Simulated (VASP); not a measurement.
Wanted: the native input for a VASP 6.6.1 run.

```
Task                   : relaxation of cell and atoms
Functional             : PBE
Potentials or basis    : VASP PAW PBE potentials, release 64 (W_sv, Cl)
Cutoff                 : 500 eV
k mesh                 : 5 × 5 × 5
Occupations            : gaussian, width 0.2 eV
Spin                   : no spin polarisation
Dipole correction      : no
Further INCAR settings : ALGO = Normal; EDIFF = 1e-07; IBRION = 2; EDIFFG = -0.08; NSW = 36; ISIF = 3
```

The structure of W3Cl lies in POSCAR:

```
W3Cl
1.0
    0.0000000000      3.4741616500      3.4741616500
    3.4741616500      0.0000000000      3.4741616500
    3.4741616500      3.4741616500      0.0000000000
W Cl
3 1
Direct
    0.0000000000      0.0000000000      0.0000000000
    0.2500000000      0.2500000000      0.2500000000
    0.7500000000      0.7500000000      0.7500000000
    0.5000000000      0.5000000000      0.5000000000
```

The cell was generated, and may not be a known phase.

One way to write it, as run:

INCAR

```
SYSTEM = W3Cl
  PREC = Accurate
  ENCUT = 500
  EDIFF = 1E-7
  ISMEAR = 0
  SIGMA = 0.2
  LREAL = .False.
  LASPH = .True.
  NELM = 120
  ALGO = Normal
  ISIF = 3
  LWAVE = .False.
  LCHARG = .False.
  GGA = PE
  IBRION = 2
  NSW = 36
  EDIFFG = -0.08
  GGA_COMPAT = .False.
  NELMIN = 4
```

KPOINTS

```
regular mesh
0
Gamma
  5 5 5
  0 0 0
```

Potentials or basis: VASP PAW PBE potentials, release 64 (W_sv, Cl).

The run is started by

```sh
$ cat potpaw_PBE.64/W_sv/POTCAR potpaw_PBE.64/Cl/POTCAR > POTCAR
$ mpirun -np 1 vasp_std > vasp.out
```

Results of the run:

```json
{
  "Relaxed volume": "16.40 Å³/atom",
  "Relaxed cell": "a = 4.527 Å, b = 4.527 Å, c = 4.527 Å, α = 60.00°, β = 60.00°, γ = 60.00°",
  "Space group after relaxing (to 0.1 Å)": "Fm-3m (No. 225)",
  "Pressure after relaxing": "0.0 GPa",
  "Band gap on the k mesh": "zero (an odd number of electrons rules out a gap without spin polarisation)"
}
```

Caveat: the volume moved by over 15 % at a fixed basis, so the end points are rough; spin-orbit coupling is left out, which moves the levels of the heavy elements.

Wall time 2.9 min on 1 thread of Intel Xeon 8481C (shared host), peak memory 0.22 GiB.
